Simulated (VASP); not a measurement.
Runs of VASP 6.6.1 on In. The structure is that of space group Pm-3m (No. 221), or close to it. The cells are those of the table. 

```csv
task,cell,cutoff (eV),gap on the mesh (eV),pressure (GPa)
relaxation of cell and atoms,"relaxed from a = 3.026 Å, 1 atom",600,none,0.0
electric field gradients,"a = 3.056 Å, 1 atom",520,none,1.0
single point,"a = 3.117 Å, 1 atom",520,none,-0.8
electric field gradients,"a = 3.117 Å, 1 atom",520,none,-0.8
single point,"a = 3.147 Å, 1 atom",520,none,-1.5
electric field gradients,"a = 3.087 Å, 1 atom",520,none,0.0
electric field gradients,"a = 3.024 Å, 1 atom",520,none,(a)
```

Alike in all rows: level PBE; potentials or basis VASP PAW PBE potentials, release 64 (In_d); no spin polarisation; k mesh 12 × 12 × 12; smearing fermi-dirac 0.03 eV.

Task: Estimate the missing entries.

Result: (a) 2.3.

Caveats: spin-orbit coupling is left out, which moves the levels of the heavy elements.

A k mesh can miss the band edges, and the runs leave out spin-orbit coupling on In.

A gap of «none» marks levels without a gap at the run's occupations.

Cost: 7 timed runs behind this needed 7.2 to 22 s of wall time each (median 8.6 s), on one MPI rank of Intel Xeon 6975P-C (Granite Rapids). Of these: PBE single point (2 runs), 7.2 to 7.6 s each; PBE cell relaxation, 22 s. The times give a sense of scale, and aren't a controlled comparison. The hosts were shared with other jobs.
